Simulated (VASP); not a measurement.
Ag: single point with PBEsol

Crystal: Ag.

```
Ag
1.0
    -1.50332    1.50332    1.50332
     1.50332   -1.50332    1.50332
     1.50332    1.50332   -1.50332
Ag
1
Direct
  0.00000 0.00000 0.00000
```

This isn't the form of Ag at room conditions, which is fcc.

```
Program             : VASP 6.6.1
Task                : single point
Functional          : PBEsol
Potentials or basis : VASP PAW PBE potentials, release 64 (Ag)
Cutoff              : 500 eV
k mesh              : 18 × 18 × 18
Occupations         : fermi-dirac, width 0.1 eV
Spin                : no spin polarisation
```

```
Pressure               : 43.4 GPa
Band gap on the k mesh : zero (an odd number of electrons rules out a gap without spin polarisation)
```

Levels at points of the mesh, in eV from the Fermi level:
| k point | band 4 | band 5 | band 6 | band 7 | band 8 | band 9 |
| --- | --- | --- | --- | --- | --- | --- |
| (0.00, 0.00, 0.00) | -6.04 | -4.10 | -4.10 | 18.45 | 18.45 | 18.45 |
| (0.50, 0.00, 0.00) | -3.88 | -2.56 | -0.85 | 5.60 | 13.85 | 16.53 |
| (0.50, 0.50, 0.50) | -2.93 | -2.93 | 7.44 | 7.44 | 7.44 | 15.81 |

Wall time 20 s on 1 thread of Intel Xeon 8259CL, on a shared host, peak memory 0.15 GiB.

Caveat: the cell stands under pressure; the PAW data sets were made with another functional, which shifts forces and pressure a little.
